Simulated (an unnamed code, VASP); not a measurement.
In4PtSe: VASP beside the unnamed code

```
In Pt Se
1.0
     4.72962    0.00000    0.00000
     0.00000    4.72962    0.00000
     0.00000    0.00000    7.13584
In Pt Se
4 1 1
Direct
  0.00000 0.50000 0.78001
  0.50000 0.00000 0.78001
  0.00000 0.50000 0.21999
  0.50000 0.00000 0.21999
  0.00000 0.00000 0.00000
  0.50000 0.50000 0.50000
```

Alike in both runs: functional PBE; k mesh 8 × 8 × 6; occupations gaussian, width 0.1 eV; no spin polarisation.

The unnamed code relaxed the structure, and its values are those at the end. VASP's run is a single point on that final structure, the one shown.

|  | VASP | unnamed code |
| --- | --- | --- |
| version | VASP 6.6.1 | unnamed code |
| potentials or method | VASP PAW PBE potentials, release 64 (In_d, Pt, Se) | scalar-relativistic, plane waves, PAW |
| plane-wave cutoff (eV) | 500 | 420 |
| valence electrons in the cell | 68 | 86 |

```csv
,VASP,unnamed code,unnamed code less VASP
gap on the k mesh at the Fermi level (eV),none,none,-
pressure (GPa),0.0,0.0,+0.01
```

A gap of «none» marks a metal or a gap that the smearing closes. VASP's potentials hold 68 valence electrons a cell and the unnamed code's 86, so a difference there can come from the potentials and not from the codes.

Spin-orbit coupling is off throughout.

Cost of the runs:

|  | VASP | unnamed code |
| --- | --- | --- |
| wall time | not given | 231 s |
| run on | 1 core | 1 thread |
| processor | virtual AMD Turin | Intel Xeon Platinum 8259CL (Skylake/Cascade Lake) |
| launch command | `mpirun -np 1 vasp_std > vasp.out` | `dft run input.yaml --threads 1 --pin off --max-ram 2560MiB --backend cpu --events-out ev --progress --plain --runs-dir out` |

Each time is that of a single run on a host shared with other jobs, which can slow it. The unnamed code's time covers its whole relaxation, of 6 steps. The unnamed code was a development build.
